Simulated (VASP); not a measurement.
Write the native input for VASP 6.6.1 that does the following.

* Task: relaxation of the atoms
* Functional: LDA
* Potentials or basis: VASP PAW LDA potentials, release 64 (Ag)
* Cutoff: 520 eV
* k mesh: 12 × 8 × 1
* Occupations: fermi-dirac, width 0.1 eV
* Spin: no spin polarisation
* Dipole correction: yes
* Further INCAR settings: ALGO = Normal; EDIFF = 1e-07; IBRION = 2; EDIFFG = -0.01; NSW = 60

The structure of Ag lies in POSCAR:

```
Ag
1.0
    2.8289222033      0.0000000000      0.0000000000
    0.0000000000      4.0007001469      0.0000000000
    0.0000000000      0.0000000000     17.4145000000
Ag
2
Direct
    0.2500000000      0.2500000000      0.4593884090
    0.7500000000      0.7500000000      0.5406115910
```

One way to write it, as run:

INCAR

```
PREC = Accurate
ENCUT = 520
EDIFF = 1E-7
ISMEAR = -1
SIGMA = 0.1
LREAL = False
LASPH = True
NELM = 100
ALGO = Normal
ISIF = 2
LWAVE = False
LCHARG = False
LDIPOL = True
IDIPOL = 3
DIPOL = 0.5 0.5 0.500
GGA = CA
IBRION = 2
NSW = 60
EDIFFG = -0.01
```

KPOINTS

```
Automatic mesh
0
Gamma
  12 8 1
```

Potentials or basis: VASP PAW LDA potentials, release 64 (Ag).

Command:

```bash
$ cat potpaw_LDA.64/Ag/POTCAR > POTCAR
$ mpirun -np 1 vasp_std > vasp.out
```

It gave:

```yaml
Energy_gained_by_relaxing: 103.2 meV/atom
Ionic_steps: 6
Band_gap_on_the_k_mesh: zero (bands 11 and 12 overlap by 4.07 eV)
```

Run time: 15 min on 1 thread of Intel(R) Xeon(R) Processor (Emerald Rapids) (shared host), peak memory 0.29 GiB.
